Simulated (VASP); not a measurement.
Runs of VASP 6.6.1 on BAs. The structure is that of space group F-43m (No. 216), or close to it. The cells are those of the table. 

```tsv
cell	k mesh	smearing	gap on the mesh (eV)	pressure (GPa)
a = 3.394 Å, angles 60.0°, 2 atoms	6 × 6 × 6	gaussian 0.05 eV	1.19	(a)
a = 3.372 Å, angles 60.0°, 2 atoms	6 × 6 × 6	gaussian 0.05 eV	1.18	0.9
a = 3.372 Å, angles 60.0°, 2 atoms	10 × 10 × 10	gaussian 0.02 eV	(b)	0.8
a = 3.569 Å, angles 60.0°, 2 atoms	6 × 6 × 6	gaussian 0.05 eV	1.30	-16.4
```

Alike in all rows: task single point; level PBEsol; potentials or basis VASP PAW PBE potentials, release 64 (B, As); no spin polarisation; cutoff (eV) 500.

**Question.** Fill in the values left out.

**Answer.** (a) -1.8; (b) 1.07.

Caveats: the PAW data sets were made with another functional, which shifts forces and pressure a little; the cell stands under tension (at least some runs).

A k mesh can miss the band edges, and the runs leave out spin-orbit coupling on As.

Cost: 4 timed runs behind this (PBEsol single point; inputs of 2 atoms) took 8.6 to 16 s of wall time each, on one MPI rank of Intel Xeon 8259CL. Launch command: `mpirun -np 1 vasp_std > vasp.out`. The hosts were shared with other jobs.
